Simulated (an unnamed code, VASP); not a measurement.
## MgI2 in VASP and in the unnamed code

```
CELL_PARAMETERS angstrom
4.15721 0.00000 0.00000
-2.07861 3.60025 0.00000
0.00000 0.00000 6.87333
ATOMIC_POSITIONS crystal
Mg 0.00000 0.00000 0.00000
I 0.33333 0.66667 0.24262
I 0.66667 0.33333 0.75738
```

Alike in both runs: task single point; functional PBE-based screened hybrid with a share of 0.75 of exact exchange and HFSCREEN = 0.2078; k mesh 6 × 6 × 2; no spin polarisation.

|  | VASP | unnamed code |
| --- | --- | --- |
| version | VASP 6.6.1 | unnamed code |
| potentials or method | VASP PAW PBE potentials, release 64 (Mg, I) | plane waves |
| plane-wave cutoff (eV) | 520 | 420 |
| occupations | gaussian, width 0.01 eV | fixed |
| valence electrons in the cell | 16 | 44 |

|  | VASP | unnamed code | unnamed code less VASP |
| --- | --- | --- | --- |
| gap on the k mesh at the Fermi level (eV) | 6.51 | 6.55 | +0.037 |
| pressure (GPa) | -1.2 | -0.9 | +0.33 |
| traceless stress, the component that is largest in VASP (GPa) | 0.05 | 0.04 | -0.011 |
| rms of the force components (eV/Å) | 0.170 | 0.147 | -0.0230 |

VASP's potentials were made for PBE, not for PBE-based screened hybrid. Atom by atom the forces differ by 0.023 eV/Å (rms over components). VASP's potentials hold 16 valence electrons a cell and the unnamed code's 44, so a difference there can come from the potentials and not from the codes. The unnamed code's warnings: stress exchange threshold loose, stress scf threshold loose.

The k mesh is coarse, so the values compare programs but aren't converged. Neither program's run includes spin-orbit coupling.

Time and hardware:

- unnamed code: 42 s of wall time on 4 threads of an Arm Neoverse N1, started by `dft run input.yaml --threads 4 --pin off --max-ram 3686MiB --backend cpu --events-out ev --progress --plain --runs-dir out`.

Each time is that of a single run on a host shared with other jobs, which can slow it. A time includes anything else that the run computed. The unnamed code was a development build. These times show the scale of the cost.
